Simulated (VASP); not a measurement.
# C in VASP: notebook

The runs below take C through single point, with PBE+D3(BJ).

Everything below comes from runs of VASP 6.6.1. Logs are shortened: lines on timing, memory, paths and dates and some standing lists are left out, and cuts for length are marked.

## Step 1: The cell of the first run

Symmetry: P-3m1, No. 164, trigonal system. Conventional cell: a = 2.465 Å, b = 2.465 Å, c = 3.572 Å, α = 90.00°, β = 90.00°, γ = 120.00°. Within 1.9 Å of C (site symmetry 3m) lie 3 C at 1.44 Å.

## Step 2: Single point, PBE+D3(BJ) (atoms displaced along a vibrational mode)

INCAR reads:

```
PREC = Accurate ; ENCUT = 520
EDIFF = 1E-6 ; ISMEAR = 0
SIGMA = 0.15 ; LREAL = F
LASPH = T ; NELM = 60
ALGO = Normal ; ISIF = 2
LWAVE = F ; LCHARG = F
GGA = PE ; IVDW = 12
NBANDS = 11
```

KPOINTS reads:

```
Automatic mesh
0
Gamma
  21 21 12
```

POSCAR reads:

```
C
1.0
    2.4646600538      0.0000000000      0.0000000000
   -1.2323300269      2.1344582183      0.0000000000
    0.0000000000      0.0000000000      3.5719697732
C
2
Direct
    0.3333333333      0.6666666667     -0.0263160122
    0.6666666667      0.3333333333      0.0263160122
```

Potentials or basis: VASP PAW PBE potentials, release 64 (C).

Command:

```bash
cat potpaw_PBE.64/C/POTCAR > POTCAR
mpirun -np 1 vasp_std > vasp.out
```

OUTCAR:

```text
PREC = Accurate
   ENCUT = 520
   EDIFF = 1E-6
   ISMEAR = 0
   LREAL = F
   LASPH = T
   NELM = 60
   ISIF = 2
   GGA = PE
   IVDW = 12
 IVDW          = 12

 ion  position               nearest neighbor table
   1  0.333  0.667  0.974-   2 1.44   2 1.44   2 1.44
   2  0.667  0.333  0.026-   1 1.44   1 1.44   1 1.44

  LATTYP: Found a hexagonal cell.
 ALAT       =     2.4646600538
 C/A-ratio  =     1.4492748270

  Lattice vectors:

 A1 = (   2.4646600538,   0.0000000000,   0.0000000000)
 A2 = (  -1.2323300269,   2.1344582183,   0.0000000000)
 A3 = (   0.0000000000,   0.0000000000,   3.5719697732)

Analysis of symmetry for initial positions (statically):
=====================================================================
 Subroutine PRICEL returns:
 Original cell was already a primitive cell.

 Routine SETGRP: Setting up the symmetry group for a
 hexagonal supercell.

 Subroutine GETGRP returns: Found 12 space group operations
 (whereof 12 operations were pure point group operations)
 out of a pool of 24 trial point group operations.

The static configuration has the point symmetry D_3d.

Analysis of symmetry for dynamics (positions and initial velocities):
=====================================================================
 Subroutine PRICEL returns:
 Original cell was already a primitive cell.

 Routine SETGRP: Setting up the symmetry group for a
 hexagonal supercell.

 Subroutine GETGRP returns: Found 12 space group operations
 (whereof 12 operations were pure point group operations)
 out of a pool of 24 trial point group operations.

The dynamic configuration has the point symmetry D_3d.

 Subroutine INISYM returns: Found 12 space group operations
 (whereof 12 operations are pure point group operations),
 and found     1 'primitive' translations

----------------------------------------------------------------------------------------

                                     Primitive cell

  volume of cell :      18.7911

  direct lattice vectors                    reciprocal lattice vectors
     2.464660054  0.000000000  0.000000000     0.405735468  0.234251482  0.000000000
    -1.232330027  2.134458218  0.000000000     0.000000000  0.468502963  0.000000000
     0.000000000  0.000000000  3.571969773     0.000000000  0.000000000  0.279957576

  length of vectors
     2.464660054  2.464660054  3.571969773     0.468502963  0.468502963  0.279957576

  position of ions in fractional coordinates (direct lattice)
     0.333333333  0.666666667  0.973683988
     0.666666667  0.333333333  0.026316012

  ion indices of the primitive-cell ions
   primitive index   ion index
[... 84 lines left out ...]
   PSTRESS=    0.0 pullay stress
   NELECT =       8.0000    total number of electrons
   NUPDOWN=      -1.0000    fix difference up-down
   EMIN   =  10.00;   EMAX   =-10.00  energy-range for DOS
   EFERMI =   0.00;   METHOD = LEGACY
   ISMEAR =     0;   SIGMA  =   0.15  broadening in eV -4-tet -1-fermi 0-gaus
   EFERMI_NEDOS =   21; number of points for ismear=-14 and -15
   IALGO  =     38    algorithm
   IMIX   =      4    mixing-type and parameters
     AMIX     =   0.40;   BMIX     =  1.00
     AMIX_MAG =   1.60;   BMIX_MAG =  1.00
  volume/ion in A,a.u.               =       9.40        63.40
  Fermi-wavevector in a.u.,A,eV,Ry     =   1.231556  2.327303 20.636352  1.516729
  Thomas-Fermi vector in A             =   2.366360
   LORBIT       =      0    0 simple, 1 ext, 2 COOP (PROOUT), +10 PAW based schemes
   GGA     = PE    functional components
   LHFCALC =     F    Hartree Fock is set to
   AEXX    =    0.0000 exact exchange contribution
   IVDW    =    12    specifies the selected vdW correction
   LEPSILON=     F    determine dielectric tensor
   LRPA    =     F    only Hartree local field effects (RPA)
 non-spin polarized calculation
 Gauss-broadening in eV      SIGMA  =   0.15
  energy-cutoff  :      520.00
  volume of cell :       18.79
 maximum number of plane-waves:       522
   NGX =  9   NGY =  9   NGZ = 13

 number of electron       7.9999997 magnetization

 Free energy of the ion-electron system (eV)
  ---------------------------------------------------
  ext. energy  EPLUGINS =         0.00000000
  ---------------------------------------------------
  free energy    TOTEN  =       -18.13107288 eV

  energy without entropy =      -18.13088918  energy(sigma->0) =      -18.13098103

 E-fermi :   4.0762     XC(G=0):  -9.9296

 val. band max:        4.0708431724   @ k =   0.3333   0.3333   0.2500
 cond. band min:       4.3037129815   @ k =   0.3333   0.3333   0.1667
 fundamental gap:      0.2328698091
 Fermi energy:         4.0761782805

 k-point     1 :       0.0000    0.0000    0.0000
  band No.  band energies     occupation
      1     -15.3601      2.00000
      2      -2.5892      2.00000
      3       1.4288      2.00000
      4       1.4288      2.00000
      5       7.3520      0.00000
      6      12.4544      0.00000
      7      12.4544      0.00000
      8      16.0794      0.00000
      9      16.4573      0.00000
     10      26.4243      0.00000
     11      27.9955      0.00000
[... 309 lines left out ...]
 k-point    24 :       0.1905    0.0952    0.0000
  band No.  band energies     occupation
      1     -13.8526      2.00000
      2      -2.8383      2.00000
      3      -1.0874      2.00000
      4      -0.8683      2.00000
      5       8.6442      0.00000
      6      12.5390      0.00000
      7      13.3436      0.00000
      8      15.9945      0.00000
      9      19.6049      0.00000
     10      23.9787      0.00000
     11      26.8115      0.00000

 [... further k-points ...]

------------------------ aborting loop because EDIFF is reached ----------------------------------------

 Edisp (eV)   -0.29043

 E8    (eV) :    -0.0817

  FORCE on cell =-STRESS in cart. coord.  units (eV):
  Direction    XX          YY          ZZ          XY          YZ          ZX
  --------------------------------------------------------------------------------------
  -------------------------------------------------------------------------------------
  Total       0.05183     0.05183    -0.59637     0.00000     0.00000    -0.00000
  in kB       4.41951     4.41951   -50.84814     0.00000     0.00000    -0.00000
  external pressure =      -14.00 kB  Pullay stress =        0.00 kB

 VOLUME and BASIS-vectors are now :
 -----------------------------------------------------------------------------
  energy-cutoff  :      520.00
  volume of cell :       18.79
      direct lattice vectors                 reciprocal lattice vectors
     2.464660054  0.000000000  0.000000000     0.405735468  0.234251482  0.000000000
    -1.232330027  2.134458218  0.000000000     0.000000000  0.468502963  0.000000000
     0.000000000  0.000000000  3.571969773     0.000000000  0.000000000  0.279957576

 POSITION                                       TOTAL-FORCE (eV/Angst)
 -----------------------------------------------------------------------------------
     -0.00000      1.42297      3.47797         0.000000      0.000000      3.163087
      1.23233      0.71149      0.09400        -0.000000      0.000000     -3.163087
 -----------------------------------------------------------------------------------
    total drift:                                0.000000     -0.000000     -0.000000

  FREE ENERGIE OF THE ION-ELECTRON SYSTEM (eV)
  ---------------------------------------------------
  free  energy   TOTEN  =       -18.4214997800 eV

  energy  without entropy=      -18.4213160827  energy(sigma->0) =      -18.42140793
```

OSZICAR:

```text
N       E                     dE             d eps       ncg     rms          rms(c)
DAV:   1     0.604177149428E+01    0.60418E+01   -0.43810E+03 11742   0.653E+02
DAV:   2    -0.186645849705E+02   -0.24706E+02   -0.23402E+02 15396   0.129E+02
DAV:   3    -0.192720268180E+02   -0.60744E+00   -0.60613E+00 14728   0.170E+01
DAV:   4    -0.192742612845E+02   -0.22345E-02   -0.22343E-02 13250   0.125E+00
DAV:   5    -0.192742701725E+02   -0.88880E-05   -0.88881E-05 14447   0.735E-02    0.615E+00
DAV:   6    -0.184071078298E+02    0.86716E+00   -0.68206E-01 13373   0.493E+00    0.358E+00
DAV:   7    -0.181267987758E+02    0.28031E+00   -0.82379E-01 13749   0.542E+00    0.997E-01
DAV:   8    -0.181312818211E+02   -0.44830E-02   -0.22681E-02 12455   0.964E-01    0.126E-01
DAV:   9    -0.181309737065E+02    0.30811E-03   -0.73730E-04 13689   0.171E-01    0.577E-02
DAV:  10    -0.181310696013E+02   -0.95895E-04   -0.16396E-04 12554   0.862E-02    0.275E-02
DAV:  11    -0.181310724704E+02   -0.28691E-05   -0.81596E-06 13528   0.173E-02    0.287E-03
DAV:  12    -0.181310728773E+02   -0.40682E-06   -0.59737E-07 12626   0.556E-03
   1 F= -.18421500E+02 E0= -.18421408E+02  d E =-.183697E-03
```

Wall time 60 s (1 thread of Intel Xeon Platinum 8259CL at 2.50GHz (Skylake/Cascade Lake), shared host); peak memory 0.2 GiB.

Results:

```
Free energy                : -18.4215 eV
Pressure                   : -1.4 GPa
Largest force              : 3.163 eV/Å
Band gap on the k mesh     : zero (bands 4 and 5 overlap by 0.91 eV)
Dispersion energy per atom : -0.145 eV
```

Forces on the atoms (eV/Å):
```
C    0.000  0.000  3.163
C    0.000  0.000 -3.163
```

Caveat: the cell differs from its parent crystal (atoms displaced along a vibrational mode); the stress differs along the axes, from -5 to 0 GPa; forces of over 1 eV/Å act on the atoms, so gaps and moduli don't describe the material at rest.

## Step 3: Single point, PBE+D3(BJ) (atoms displaced along a vibrational mode)

INCAR reads:

```
PREC = Accurate
ENCUT = 520
EDIFF = 1E-6
ISMEAR = 0
SIGMA = 0.15
LREAL = F
LASPH = T
NELM = 80
ALGO = Normal
ISIF = 2
LWAVE = F
LCHARG = T
GGA = PE
IVDW = 12
LELF = T
LVHAR = T
NBANDS = 11
```

KPOINTS is that of step 2.

POSCAR reads:

```
C
1.0
    2.4646600538      0.0000000000      0.0000000000
   -1.2323300269      2.1344582183      0.0000000000
    0.0000000000      0.0000000000      3.5719697732
C
2
Direct
    0.3333333333      0.6666666667     -0.0175533400
    0.6666666667      0.3333333333      0.0175533400
```

Potentials or basis: VASP PAW PBE potentials, release 64 (C).

Command:

```bash
cat potpaw_PBE.64/C/POTCAR > POTCAR
mpirun -np 1 vasp_std > vasp.out
```

Run time: 62 s. Hardware: 1 thread of Intel Xeon Platinum 8259CL at 2.50GHz (Skylake/Cascade Lake), shared host; peak memory 0.2 GiB.

It converged, with:

- Free energy: -18.5863 eV
- Pressure: -0.4 GPa
- Largest force: 2.104 eV/Å
- Band gap on the k mesh: zero (bands 4 and 5 overlap by 0.92 eV)
- Dispersion energy per atom: -0.145 eV

Forces on the atoms (eV/Å):
```
C    0.000  0.000  2.104
C    0.000  0.000 -2.104
```

Stress tensor (GPa, compression positive):
```
 0.54  0.00  0.00
 0.00  0.54  0.00
 0.00  0.00 -2.30
```

Levels at points of the mesh, in eV from the Fermi level:
```
           k point  band 1  band 2  band 3  band 4  band 5  band 6  band 7  band 8
(0.00, 0.00, 0.00)  -19.53   -6.77   -2.86   -2.86    3.57    8.34    8.34   11.78
(0.00, 0.00, 0.50)  -19.35   -8.23   -2.84   -2.84    8.40    8.40    9.27   10.45
```

Caveat: the cell differs from its parent crystal (atoms displaced along a vibrational mode); forces of over 1 eV/Å act on the atoms, so gaps and moduli don't describe the material at rest.

## Step 4: Single point, PBE+D3(BJ) (atoms displaced along several vibrational modes)

INCAR reads:

```
PREC = Accurate
ENCUT = 520
EDIFF = 1E-6
ISMEAR = 0
SIGMA = 0.15
LREAL = F
LASPH = T
NELM = 100
ALGO = Fast
ISIF = 2
LWAVE = F
LCHARG = F
GGA = PE
IVDW = 12
NBANDS = 11
```

KPOINTS reads:

```
regular mesh
0
Gamma
  21 21 12
```

POSCAR reads:

```
C
1.0
    2.4646600538      0.0000000000      0.0000000000
   -1.2323300269      2.1344582183      0.0000000000
    0.0000000000      0.0000000000      3.5719697732
C
2
Direct
    0.3089892053      0.6666666667     -0.0263160122
    0.6910107947      0.3333333333      0.0263160122
```

Command:

```bash
cat potpaw_PBE.64/C/POTCAR > POTCAR
mpirun -np 1 vasp_std > vasp.out
```

Run time: 10 min. Hardware: 1 thread of Oxide Virtual Turin-like, shared host; peak memory 0.47 GiB.

The run converged. Its results:

* Free energy: -18.0609 eV
* Pressure: 4.3 GPa
* Largest force: 6.715 eV/Å
* Band gap on the k mesh: zero (bands 4 and 5 overlap by 0.48 eV)
* Dispersion energy per atom: -0.145 eV

Forces on the atoms (eV/Å):
```
C    5.999  0.872  2.889
C   -5.999 -0.872 -2.889
```

Stress tensor (GPa, compression positive):
```
10.22 10.35 -9.62
10.35  7.40 -1.40
-9.62 -1.40 -4.84
```

Levels at points of the mesh, in eV from the Fermi level:
```tsv
k point	band 1	band 2	band 3	band 4	band 5	band 6	band 7	band 8	band 9
(0.00, 0.00, 0.00)	-19.31	-6.56	-4.15	-0.67	3.45	6.28	10.58	12.25	12.81
(0.00, 0.00, 0.50)	-19.12	-8.05	-4.12	-0.64	6.32	9.43	9.90	10.73	13.19
```

Caveat: the cell differs from its parent crystal (atoms displaced along several vibrational modes); the stress differs along the axes, from -5 to 10 GPa; forces of over 1 eV/Å act on the atoms, so gaps and moduli don't describe the material at rest.

## Step 5: Single point, PBE+D3(BJ) (atoms displaced along several vibrational modes)

INCAR reads:

```
SYSTEM = C
PREC = Accurate
ENCUT = 520
EDIFF = 1E-6
ISMEAR = 0
SIGMA = 0.15
LREAL = .False.
LASPH = .True.
NELM = 100
ALGO = Fast
ISIF = 2
LWAVE = .False.
LCHARG = .False.
GGA = PE
IVDW = 12
NBANDS = 11
```

KPOINTS reads:

```
Automatic mesh
0
Gamma
  21 21 12
  0 0 0
```

POSCAR reads:

```
C
1.0
    2.4646600538      0.0000000000      0.0000000000
   -1.2323300269      2.1344582183      0.0000000000
    0.0000000000      0.0000000000      3.5719697732
C
2
Direct
    0.3252186240      0.6666666667     -0.0263160122
    0.6747813760      0.3333333333      0.0263160122
```

Command:

```bash
cat potpaw_PBE.64/C/POTCAR > POTCAR
mpirun -np 1 vasp_std > vasp.out
```

It took 7.3 min on 1 thread of Oxide Virtual Turin-like, shared host; peak memory 0.46 GiB.

Results (log left out):

- Free energy: -18.3812 eV
- Pressure: -0.8 GPa
- Largest force: 3.725 eV/Å
- Band gap on the k mesh: zero (bands 4 and 5 overlap by 0.42 eV)
- Dispersion energy per atom: -0.145 eV

Forces on the atoms (eV/Å):
```
C    2.013  0.096  3.132
C   -2.013 -0.096 -3.132
```

Stress tensor (GPa, compression positive):
```
 1.53  3.28 -3.23
 3.28  1.21 -0.15
-3.23 -0.15 -5.04
```

Levels at points of the mesh, in eV from the Fermi level:
| k point | band 2 | band 3 | band 4 | band 5 | band 6 | band 7 |
| --- | --- | --- | --- | --- | --- | --- |
| (0.00, 0.00, 0.00) | -6.67 | -3.22 | -2.06 | 3.28 | 7.62 | 9.13 |
| (0.00, 0.00, 0.50) | -8.17 | -3.20 | -2.03 | 7.67 | 9.17 | 9.38 |

Caveat: the cell differs from its parent crystal (atoms displaced along several vibrational modes); the stress differs along the axes, from -5 to 2 GPa; forces of over 1 eV/Å act on the atoms, so gaps and moduli don't describe the material at rest.

## Step 6: Overview

```csv
cell,gap on the mesh (eV),pressure (GPa),largest force (eV/Å)
"as given, atomic positions A",none,-1.4,3.16
"as given, atomic positions B",none,-0.4,2.10
"as given, atomic positions C",none,4.3,6.72
"as given, atomic positions D",none,-0.8,3.72
```

Alike in all rows: task single point; level PBE+D3(BJ); potentials or basis VASP PAW PBE potentials, release 64 (C); no spin polarisation; k mesh 21 × 21 × 12; cutoff (eV) 520; smearing gaussian 0.15 eV.

Caveats: forces of over 1 eV/Å act on the atoms, so gaps and moduli don't describe the material at rest; the stress differs along the axes, from -5 to 0 GPa (at least some runs); the stress differs along the axes, from -5 to 10 GPa (at least some runs); the stress differs along the axes, from -5 to 2 GPa (at least some runs).

Absolute energies hang on the potentials; compare differences alone.

The gap in the log of VASP goes by the Fermi energy; the results here count the filled bands.